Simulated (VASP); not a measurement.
# MoWS4 (an interface model) in VASP: single point with LDA

Aim: the single point of MoWS4 (an interface model) with LDA.

Program: VASP 6.6.1. These are calculated values, not measurements. Logs are shortened: lines on timing, memory, paths and dates and some standing lists are left out, and cuts for length are marked.

**1. The cell of the first run**

The cell holds layers of an interface, 6 atoms: a = 3.123 Å, b = 3.123 Å, c = 24.260 Å, α = 90.00°, β = 90.00°, γ = 120.00°.

**2. Single point, LDA**

INCAR reads:

```
SYSTEM = MoWS4
ALGO = Normal
DIPOL = 0.5 0.5 0.500
EDIFF = 1E-6
ENCUT = 400
GGA = CA
GGA_COMPAT = .False.
IDIPOL = 3
ISIF = 2
ISMEAR = 0
LASPH = .True.
LCHARG = .False.
LDIPOL = .True.
LREAL = .False.
LWAVE = .False.
NBANDS = 35
NELM = 120
NELMDL = -8
PREC = Accurate
SIGMA = 0.04
```

KPOINTS reads:

```
k-points
0
Gamma
  12 12 1
  0 0 0
```

POSCAR reads:

```
MoWS4
1.0
    3.1229406703      0.0000000000      0.0000000000
   -1.5614703352      2.7045459550      0.0000000000
    0.0000000000      0.0000000000     24.2600000000
S Mo W
4 1 1
Direct
    0.6666666667      0.3333333333      0.3090982855
    0.6666666667      0.3333333333      0.4370565277
    0.0000000000      0.0000000000      0.5621343516
    0.0000000000      0.0000000000      0.6908855409
    0.3333333333      0.6666666667      0.3730775807
    0.3333333333      0.6666666667      0.6265111101
```

Potentials or basis: VASP PAW LDA potentials, release 64 (S, Mo_sv, W_sv).

Launch:

```bash
cat potpaw_LDA.64/S/POTCAR potpaw_LDA.64/Mo_sv/POTCAR potpaw_LDA.64/W_sv/POTCAR > POTCAR
mpirun -np 1 vasp_std > vasp.out
```

OUTCAR:

```text
SYSTEM = MoWS4
   EDIFF = 1E-6
   ENCUT = 400
   GGA = CA
   ISIF = 2
   ISMEAR = 0
   LASPH = .True.
   LREAL = .False.
   NELM = 120
   NELMDL = -8
   PREC = Accurate

 ion  position               nearest neighbor table
   1  0.667  0.333  0.309-   5 2.38   5 2.38   5 2.38
   2  0.667  0.333  0.437-   5 2.38   5 2.38   5 2.38
   3  0.000  0.000  0.562-   6 2.39   6 2.39   6 2.39
   4  0.000  0.000  0.691-   6 2.39   6 2.39   6 2.39
   5  0.333  0.667  0.373-   2 2.38   2 2.38   2 2.38   1 2.38   1 2.38   1 2.38
   6  0.333  0.667  0.627-   4 2.39   4 2.39   4 2.39   3 2.39   3 2.39   3 2.39

  LATTYP: Found a hexagonal cell.
 ALAT       =     3.1229406703
 C/A-ratio  =     7.7683192097

  Lattice vectors:

 A1 = (   3.1229406703,   0.0000000000,   0.0000000000)
 A2 = (  -1.5614703352,   2.7045459550,   0.0000000000)
 A3 = (   0.0000000000,   0.0000000000,  24.2600000000)

Analysis of symmetry for initial positions (statically):
=====================================================================
 Subroutine PRICEL returns:
 Original cell was already a primitive cell.

 Routine SETGRP: Setting up the symmetry group for a
 hexagonal supercell.

 Subroutine GETGRP returns: Found  6 space group operations
 (whereof  6 operations were pure point group operations)
 out of a pool of 24 trial point group operations.

The static configuration has the point symmetry C_3v.

Analysis of symmetry for dynamics (positions and initial velocities):
=====================================================================
 Subroutine PRICEL returns:
 Original cell was already a primitive cell.

 Routine SETGRP: Setting up the symmetry group for a
 hexagonal supercell.

 Subroutine GETGRP returns: Found  6 space group operations
 (whereof  6 operations were pure point group operations)
 out of a pool of 24 trial point group operations.

The dynamic configuration has the point symmetry C_3v.

 Subroutine INISYM returns: Found  6 space group operations
 (whereof  6 operations are pure point group operations),
 and found     1 'primitive' translations

----------------------------------------------------------------------------------------

                                     Primitive cell

  volume of cell :     204.9033

[... 95 lines left out ...]
   NFREE  =      0    steps in history (QN), initial steepest desc. (CG)
   ISIF   =      2    stress and relaxation
   ISYM   =      2    0-nonsym 1-usesym 2-fastsym
   POTIM  = 0.5000    time-step for ionic-motion
   TEBEG  =    0.0;   TEEND  =   0.0 temperature during run
   PSTRESS=    0.0 pullay stress
   NELECT =      52.0000    total number of electrons
   NUPDOWN=      -1.0000    fix difference up-down
   EMIN   =  10.00;   EMAX   =-10.00  energy-range for DOS
   EFERMI =   0.00;   METHOD = LEGACY
   ISMEAR =     0;   SIGMA  =   0.04  broadening in eV -4-tet -1-fermi 0-gaus
   EFERMI_NEDOS =   21; number of points for ismear=-14 and -15
   IALGO  =     38    algorithm
   IMIX   =      4    mixing-type and parameters
     AMIX     =   0.40;   BMIX     =  1.00
     AMIX_MAG =   1.60;   BMIX_MAG =  1.00
  volume/ion in A,a.u.               =      34.15       230.46
  Fermi-wavevector in a.u.,A,eV,Ry     =   1.036477  1.958657 14.616527  1.074284
  Thomas-Fermi vector in A             =   2.170870
   LORBIT       =      0    0 simple, 1 ext, 2 COOP (PROOUT), +10 PAW based schemes
   GGA     = CA    functional components
   LHFCALC =     F    Hartree Fock is set to
   AEXX    =    0.0000 exact exchange contribution
   IVDW    =     0    specifies the selected vdW correction
   LEPSILON=     F    determine dielectric tensor
   LRPA    =     F    only Hartree local field effects (RPA)
 non-spin polarized calculation
 Gauss-broadening in eV      SIGMA  =   0.04
  energy-cutoff  :      400.00
  volume of cell :      204.90
 maximum number of plane-waves:      3755
   NGX = 11   NGY = 11   NGZ = 79

 number of electron      52.0000003 magnetization

 dipolmoment           0.000000      0.000000     -0.001755 electrons x Angstroem

 Free energy of the ion-electron system (eV)
  ---------------------------------------------------
  ext. energy  EPLUGINS =         0.00000000
  ---------------------------------------------------
  free energy    TOTEN  =       -50.60062390 eV

  energy without entropy =      -50.60062390  energy(sigma->0) =      -50.60062390

 E-fermi :   1.2062     XC(G=0):  -6.1470

 val. band max:        1.0108159977   @ k =   0.0000   0.0000   0.0000
 cond. band min:       2.3285430751   @ k =   0.3333   0.3333   0.0000
 fundamental gap:      1.3177270775
 Fermi energy:         1.2061672533

 k-point     1 :       0.0000    0.0000    0.0000
  band No.  band energies     occupation
      1     -72.7756      2.00000
      2     -59.9286      2.00000
      3     -37.3434      2.00000
      4     -37.1146      2.00000
      5     -37.1146      2.00000
      6     -34.3272      2.00000
[... 711 lines left out ...]
     34       6.5432      0.00000
     35       6.9119      0.00000

------------------------ aborting loop because EDIFF is reached ----------------------------------------

 vacuum level on the upper side and lower side of the slab       (xc-potential included)        -0.175        -0.122

  FORCE on cell =-STRESS in cart. coord.  units (eV):
  Direction    XX          YY          ZZ          XY          YZ          ZX
  --------------------------------------------------------------------------------------
  -------------------------------------------------------------------------------------
  Total        0.3141542      0.3141542      0.1044942     -0.0000000      0.0000000      0.0000000
  in kB        2.4564309      2.4564309      0.8170596     -0.0000000      0.0000000      0.0000000
  external PRESSURE =       1.9099738 kB  Pullay stress =       0.0000000 kB

 VOLUME and BASIS-vectors are now :
 -----------------------------------------------------------------------------
  energy-cutoff  :      400.00
  volume of cell :      204.90
      direct lattice vectors                 reciprocal lattice vectors
     3.122940670  0.000000000  0.000000000     0.320211014  0.184873915  0.000000000
    -1.561470335  2.704545955  0.000000000     0.000000000  0.369747831  0.000000000
     0.000000000  0.000000000 24.260000000     0.000000000  0.000000000  0.041220115

 POSITION                                       TOTAL-FORCE (eV/Angst)
 -----------------------------------------------------------------------------------
      1.56147      0.90152      7.49872        -0.000000     -0.000000     -0.018416
      1.56147      0.90152     10.60299         0.000000      0.000000      0.016749
      0.00000      0.00000     13.63738        -0.000000     -0.000000     -0.049488
      0.00000      0.00000     16.76088         0.000000      0.000000      0.051059
     -0.00000      1.80303      9.05086        -0.000000      0.000000     -0.000913
     -0.00000      1.80303     15.19916         0.000000     -0.000000      0.001008
 -----------------------------------------------------------------------------------
    total drift:                                0.000002     -0.000001      0.000227

  FREE ENERGIE OF THE ION-ELECTRON SYSTEM (eV)
  ---------------------------------------------------
  free  energy   TOTEN  =       -50.6006239040 eV

  energy  without entropy=      -50.6006239040  energy(sigma->0) =      -50.60062390

 vacuum level on the upper side and lower side of the slab         6.499         6.565
```

Wall time 5.2 min (1 thread of Intel Xeon 8259CL, shared host); peak memory 0.22 GiB.

Results:

| Property | Result |
| --- | --- |
| Free energy | -50.6006 eV |
| Largest force | 0.051 eV/Å |
| Band gap on the k mesh | 1.32 eV (least direct gap 1.66 eV) |

Forces in eV/Å, atoms in the order of the input:
```
S    0.000  0.000 -0.018
S    0.000  0.000  0.017
S    0.000  0.000 -0.049
S    0.000  0.000  0.051
Mo   0.000  0.000 -0.001
W    0.000  0.000  0.001
```

Levels at points of the mesh, in eV from the valence-band top:
| k point | band 24 | band 25 | band 26 | band 27 | band 28 | band 29 |
| --- | --- | --- | --- | --- | --- | --- |
| (0.00, 0.00, 0.00) | -1.90 | -0.80 | 0.00 | 2.40 | 2.40 | 2.67 |
| (0.50, 0.00, 0.00) | -1.36 | -1.33 | -1.09 | 1.93 | 2.43 | 2.74 |

Caveat: spin-orbit coupling is left out, which moves the levels of the heavy elements.
